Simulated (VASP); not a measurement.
# Ta in VASP: single point with PBE

Aim: the single point of Ta with PBE.

All numbers are computed with VASP 6.6.1; they aren't measurements. Logs are shortened: lines on timing, memory, paths and dates and some standing lists are left out, and cuts for length are marked.

## Step 1: The cell of the first run

The cell holds a slab with vacuum, 4 atoms: a = 2.874 Å, b = 2.874 Å, c = 28.324 Å, α = 90.00°, β = 90.00°, γ = 109.47°.

## Step 2: Single point, PBE

INCAR reads:

```
PREC = Accurate ; ENCUT = 400
EDIFF = 1E-6 ; ISMEAR = 1
SIGMA = 0.1 ; LREAL = F
LASPH = T ; NELM = 120
ALGO = Normal ; ISIF = 2
LWAVE = F ; LCHARG = F
LDIPOL = T ; IDIPOL = 3
DIPOL = 0.5 0.5 0.333 ; GGA = PE
NBANDS = 30 ; GGA_COMPAT = F
NELMDL = -8
```

KPOINTS reads:

```
Automatic mesh
0
Gamma
  12 12 1
```

POSCAR reads:

```
Ta
1.0
    2.8740883613      0.0000000043      0.0000000000
   -0.9580294159      2.7097165067      0.0000000000
    0.0000000000      0.0000000000     28.3235772013
Ta
4
Direct
    0.0000000000      0.0000000000      0.2118376488
    0.5010736317      0.4989263683      0.2908905796
    0.0025186469     -0.0025186469      0.3733299354
    0.5033616315      0.4966383685      0.4557695434
```

Potentials or basis: VASP PAW PBE potentials, release 64 (Ta_pv).

Launch:

```console
$ cat potpaw_PBE.64/Ta_pv/POTCAR > POTCAR
$ mpirun -np 1 vasp_std > vasp.out
```

OUTCAR:

```text
PREC = Accurate
   ENCUT = 400
   EDIFF = 1E-6
   ISMEAR = 1
   LREAL = F
   LASPH = T
   NELM = 120
   ISIF = 2
   GGA = PE
   NELMDL = -8

 ion  position               nearest neighbor table
   1  0.000  0.000  0.212-   2 2.79   2 2.79   2 3.24   2 3.25
   2  0.501  0.499  0.291-   1 2.79   1 2.79   3 2.86   3 2.86   1 3.24   1 3.25   3 3.31   3 3.32

   3  0.003  0.997  0.373-   2 2.86   2 2.86   4 2.86   4 2.86   2 3.31   4 3.31   4 3.31   2 3.32

   4  0.503  0.497  0.456-   3 2.86   3 2.86   3 3.31   3 3.31

  LATTYP: Found a base centered orthorhombic cell.
 ALAT       =     3.3187114144
 B/A-ratio  =     1.4142135392
 C/A-ratio  =     8.5345104362

  Lattice vectors:

 A1 = (   2.8740883613,   0.0000000043,   0.0000000000)
 A2 = (  -0.9580294159,   2.7097165067,   0.0000000000)
 A3 = (   0.0000000000,   0.0000000000,  28.3235772013)

Analysis of symmetry for initial positions (statically):
=====================================================================
 Subroutine PRICEL returns:
 Original cell was already a primitive cell.

 Routine SETGRP: Setting up the symmetry group for a
 base centered orthorhombic supercell.

 Subroutine GETGRP returns: Found  2 space group operations
 (whereof  2 operations were pure point group operations)
 out of a pool of  8 trial point group operations.

The static configuration has the point symmetry C_1h.

Analysis of symmetry for dynamics (positions and initial velocities):
=====================================================================
 Subroutine PRICEL returns:
 Original cell was already a primitive cell.

 Routine SETGRP: Setting up the symmetry group for a
 base centered orthorhombic supercell.

 Subroutine GETGRP returns: Found  2 space group operations
 (whereof  2 operations were pure point group operations)
 out of a pool of  8 trial point group operations.

The dynamic configuration has the point symmetry C_1h.

 Subroutine INISYM returns: Found  2 space group operations
 (whereof  2 operations are pure point group operations),
 and found     1 'primitive' translations

----------------------------------------------------------------------------------------

                                     Primitive cell

  volume of cell :     220.5830

  direct lattice vectors                    reciprocal lattice vectors
     2.874088361  0.000000004  0.000000000     0.347936415  0.123014094  0.000000000
    -0.958029416  2.709716507  0.000000000    -0.000000001  0.369042295  0.000000000
     0.000000000  0.000000000 28.323577201     0.000000000  0.000000000  0.035306275

  length of vectors
     2.874088361  2.874088361 28.323577201     0.369042295  0.369042295  0.035306275

  position of ions in fractional coordinates (direct lattice)
     0.000000000  0.000000000  0.211837649
     0.501073632  0.498926368  0.290890580
     0.002518647  0.997481353  0.373329935
     0.503361631  0.496638369  0.455769543

  ion indices of the primitive-cell ions
   primitive index   ion index
                 1           1
                 2           2
                 3           3
                 4           4

----------------------------------------------------------------------------------------

 KPOINTS: Automatic mesh

Automatic generation of k-mesh.
 Grid dimensions read from file:
 generate k-points for:   12   12    1

 Generating k-lattice:

  Cartesian coordinates                     Fractional coordinates (reciprocal lattice)
     0.028994701  0.010251174  0.000000000     0.083333333 -0.000000000  0.000000000
    -0.000000000  0.030753525  0.000000000     0.000000000  0.083333333  0.000000000
     0.000000000  0.000000000  0.035306275     0.000000000  0.000000000  1.000000000

  Length of vectors
     0.030753525  0.030753525  0.035306275

  Shift w.r.t. Gamma in fractional coordinates (k-lattice)
     0.000000000  0.000000000  0.000000000

 Subroutine IBZKPT returns following result:
 ===========================================

 Found     43 irreducible k-points:

 Following reciprocal coordinates:
            Coordinates               Weight
  0.000000  0.000000  0.000000      1.000000
  0.083333 -0.000000  0.000000      4.000000
  0.166667 -0.000000  0.000000      4.000000
  0.250000 -0.000000  0.000000      4.000000
  0.333333 -0.000000  0.000000      4.000000
  0.416667  0.000000  0.000000      4.000000
[... 16 lines left out ...]
  0.500000  0.166667  0.000000      4.000000
 -0.416667  0.166667  0.000000      4.000000
 [... further k-points ...]
   k-points           NKPTS =     43   k-points in BZ     NKDIM =     43   number of bands    NBANDS=     30
   number of dos      NEDOS =    301   number of ions     NIONS =      4
   total plane-waves  NPLWV =  76800
   dimension x,y,z NGX =    20 NGY =   20 NGZ =  192
   dimension x,y,z NGXF=    40 NGYF=   40 NGZF=  384
   ions per type =               4
   NGX,Y,Z   is equivalent  to a cutoff of  11.57, 11.57, 11.27 a.u.
   NGXF,Y,Z  is equivalent  to a cutoff of  23.14, 23.14, 22.54 a.u.
 SYSTEM =  unknown system
   PREC   = accura    normal or accurate (medium, high low for compatibility)
   ISTART =      0    job   : 0-new  1-cont  2-samecut
   ICHARG =      2    charge: 1-file 2-atom 10-const
   ISPIN  =      1    spin polarized calculation?
   LNONCOLLINEAR =      F non collinear calculations
   LSORBIT =      F    spin-orbit coupling
   LASPH  =      T    aspherical Exc in radial PAW
   ENCUT  =  400.0 eV  29.40 Ry    5.42 a.u.   4.69  4.69 46.19*2*pi/ulx,y,z
   NELM   =    120;   NELMIN=  2; NELMDL= -8     # of ELM steps
   EDIFF  = 0.1E-05   stopping-criterion for ELM
   LREAL  =      F    real-space projection
   EDIFFG = 0.1E-04   stopping-criterion for IOM
   NSW    =      0    number of steps for IOM
   IBRION =     -1    ionic relax: 0-MD 1-quasi-New 2-CG
   NFREE  =      0    steps in history (QN), initial steepest desc. (CG)
   ISIF   =      2    stress and relaxation
   ISYM   =      2    0-nonsym 1-usesym 2-fastsym
   POTIM  = 0.5000    time-step for ionic-motion
   TEBEG  =    0.0;   TEEND  =   0.0 temperature during run
   PSTRESS=    0.0 pullay stress
   NELECT =      44.0000    total number of electrons
   NUPDOWN=      -1.0000    fix difference up-down
   EMIN   =  10.00;   EMAX   =-10.00  energy-range for DOS
   EFERMI =   0.00;   METHOD = LEGACY
   ISMEAR =     1;   SIGMA  =   0.10  broadening in eV -4-tet -1-fermi 0-gaus
   EFERMI_NEDOS =   21; number of points for ismear=-14 and -15
   IALGO  =     38    algorithm
   IMIX   =      4    mixing-type and parameters
     AMIX     =   0.40;   BMIX     =  1.00
     AMIX_MAG =   1.60;   BMIX_MAG =  1.00
  volume/ion in A,a.u.               =      55.15       372.14
  Fermi-wavevector in a.u.,A,eV,Ry     =   0.956537  1.807593 12.448823  0.914963
  Thomas-Fermi vector in A             =   2.085474
   LORBIT       =      0    0 simple, 1 ext, 2 COOP (PROOUT), +10 PAW based schemes
   GGA     = PE    functional components
   LHFCALC =     F    Hartree Fock is set to
   AEXX    =    0.0000 exact exchange contribution
   IVDW    =     0    specifies the selected vdW correction
   LEPSILON=     F    determine dielectric tensor
   LRPA    =     F    only Hartree local field effects (RPA)
 non-spin polarized calculation
 Methfessel and Paxton  Order N= 1 SIGMA  =   0.10
  energy-cutoff  :      400.00
  volume of cell :      220.58
 maximum number of plane-waves:      4045
   NGX =  9   NGY =  9   NGZ = 93

 dipolmoment           0.000000      0.000000     -0.002537 electrons x Angstroem

 number of electron      44.0000011 magnetization

 dipolmoment           0.000000      0.000000      0.002646 electrons x Angstroem

 Free energy of the ion-electron system (eV)
  ---------------------------------------------------
  ext. energy  EPLUGINS =         0.00000000
  ---------------------------------------------------
  free energy    TOTEN  =       -44.93271648 eV

  energy without entropy =      -44.93169920  energy(sigma->0) =      -44.93237738

 E-fermi :  -1.2864     XC(G=0):  -4.9089

 val. band max:       -1.2873526117   @ k =   0.4167   0.2500   0.0000
 cond. band min:      -1.2844028808   @ k =  -0.2500   0.1667   0.0000
 fundamental gap:      0.0029497309
 Fermi energy:        -1.2864122777

 k-point     1 :       0.0000    0.0000    0.0000
  band No.  band energies     occupation
      1     -35.6965      2.00000
      2     -35.5758      2.00000
      3     -35.0703      2.00000
      4     -35.0369      2.00000
      5     -35.0016      2.00000
      6     -34.8207      2.00000
[... 22 lines left out ...]
     29       2.1383      0.00000
     30       2.3022      0.00000

 k-point     2 :       0.0833   -0.0000    0.0000
  band No.  band energies     occupation
      1     -35.6791      2.00000
      2     -35.5705      2.00000
      3     -35.1248      2.00000
      4     -35.0605      2.00000
      5     -34.9901      2.00000
      6     -34.8498      2.00000
[... 22 lines left out ...]
     29       1.9518      0.00000
     30       2.1949      0.00000

 k-point     3 :       0.1667   -0.0000    0.0000
  band No.  band energies     occupation
      1     -35.6317      2.00000
      2     -35.5592      2.00000
      3     -35.2415      2.00000
      4     -35.1743      2.00000
      5     -35.0110      2.00000
      6     -34.8983      2.00000
[... 22 lines left out ...]
     29       1.8325      0.00000
     30       2.0319      0.00000

 k-point     4 :       0.2500   -0.0000    0.0000
  band No.  band energies     occupation
      1     -35.5737      2.00000
      2     -35.5562      2.00000
      3     -35.4019      2.00000
      4     -35.3569      2.00000
      5     -35.1100      2.00000
      6     -34.9784      2.00000
[... 616 lines left out ...]
     29       2.8399      0.00000
     30       2.9359      0.00000

 k-point    23 :       0.5000    0.1667    0.0000
  band No.  band energies     occupation
      1     -35.7252      2.00000
      2     -35.7011      2.00000
      3     -35.5618      2.00000
      4     -35.5131      2.00000
      5     -35.3067      2.00000
      6     -35.1824      2.00000
[... 22 lines left out ...]
     29       2.6750      0.00000
     30       2.8822      0.00000

 k-point    24 :      -0.4167    0.1667    0.0000
  band No.  band energies     occupation
      1     -35.6605      2.00000
      2     -35.6323      2.00000
      3     -35.5333      2.00000
      4     -35.4738      2.00000
      5     -35.3229      2.00000
      6     -35.1818      2.00000
[... 22 lines left out ...]
     29       2.3803      0.00000
     30       2.8364      0.00000

 [... further k-points ...]

------------------------ aborting loop because EDIFF is reached ----------------------------------------

 vacuum level on the upper side and lower side of the slab       (xc-potential included)         0.023        -0.037

  FORCE on cell =-STRESS in cart. coord.  units (eV):
  Direction    XX          YY          ZZ          XY          YZ          ZX
  --------------------------------------------------------------------------------------
  -------------------------------------------------------------------------------------
  Total       -2.8942659     -2.7132436     -1.3488006      0.2560043      0.0308512     -0.0436302
  in kB      -21.0221406    -19.7073073     -9.7968457      1.8594552      0.2240837     -0.3169022
  external PRESSURE =     -16.8420979 kB  Pullay stress =       0.0000000 kB

 VOLUME and BASIS-vectors are now :
 -----------------------------------------------------------------------------
  energy-cutoff  :      400.00
  volume of cell :      220.58
      direct lattice vectors                 reciprocal lattice vectors
     2.874088361  0.000000004  0.000000000     0.347936415  0.123014094  0.000000000
    -0.958029416  2.709716507  0.000000000    -0.000000001  0.369042295  0.000000000
     0.000000000  0.000000000 28.323577201     0.000000000  0.000000000  0.035306275

 POSITION                                       TOTAL-FORCE (eV/Angst)
 -----------------------------------------------------------------------------------
      0.00000      0.00000      6.00000         0.007250     -0.005127     -0.001058
      0.96214      1.35195      8.23906         0.000377     -0.000267      0.054931
     -0.94838      2.70289     10.57404        -0.003262      0.002307      0.452290
      0.97091      1.34575     12.90902        -0.004365      0.003087     -0.506163
 -----------------------------------------------------------------------------------
    total drift:                               -0.000447      0.000316      0.000271

  FREE ENERGIE OF THE ION-ELECTRON SYSTEM (eV)
  ---------------------------------------------------
  free  energy   TOTEN  =       -44.9327164750 eV

  energy  without entropy=      -44.9316991980  energy(sigma->0) =      -44.93237738

 vacuum level on the upper side and lower side of the slab         3.514         3.420
```

Run time: 6.4 min. Hardware: 1 thread of Intel Xeon 8481C, shared host; peak memory 0.34 GiB.

Results:

```yaml
Free_energy: -44.9327 eV
Largest_force: 0.506 eV/Å
Band_gap_on_the_k_mesh: zero (bands 22 and 23 overlap by 1.97 eV)
```

Forces on the atoms (eV/Å):
```
Ta   0.007 -0.005 -0.001
Ta   0.000  0.000  0.055
Ta  -0.003  0.002  0.452
Ta  -0.004  0.003 -0.506
```

Caveat: spin-orbit coupling is left out, which moves the levels of the heavy elements.
